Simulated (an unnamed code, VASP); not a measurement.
**Two plane-wave programs on InGa3P2**

```
In Ga P
1.0
     4.86959    0.00000    0.00000
     0.00000    4.86959    0.00000
     0.00000    0.00000    5.72073
In Ga P
1 3 2
Direct
  0.00000 0.00000 0.66981
  0.00000 0.50000 0.98606
  0.50000 0.00000 0.98606
  0.00000 0.00000 0.19525
  0.50000 0.50000 0.15894
  0.50000 0.50000 0.76911
```

Alike in both runs: functional PBE; k mesh 4 × 4 × 4; occupations gaussian, width 0.1 eV; no spin polarisation.

The unnamed code relaxed the structure, and its values are those at the end. VASP's run is a single point on that final structure, the one shown.

|  | VASP | unnamed code |
| --- | --- | --- |
| version | VASP 6.6.1 | unnamed code |
| potentials or method | VASP PAW PBE potentials, release 64 (In_d, Ga_d, P) | scalar-relativistic, plane waves, PAW |
| plane-wave cutoff (eV) | 520 | 420 |
| valence electrons in the cell | 62 | 62 |

```csv
,VASP,unnamed code,unnamed code less VASP
gap on the k mesh at the Fermi level (eV),none,none,-
pressure (GPa),0.1,0.1,0.00
rms of the force components (eV/Å),0.018,0.003,-0.0146
```

A gap of «none» marks a metal or a gap that the smearing closes.

Cost of the runs:

- unnamed code: 154 s of wall time on 1 thread of an Arm Neoverse V2, started by `dft run input.yaml --threads 1 --pin off --max-ram 2560MiB --backend cpu --events-out ev --progress --plain --runs-dir out`.

Each time is that of a single run on a host shared with other jobs, which can slow it. The unnamed code's time covers its whole relaxation, of 14 steps. The unnamed code was a development build. These times show the scale of the cost.
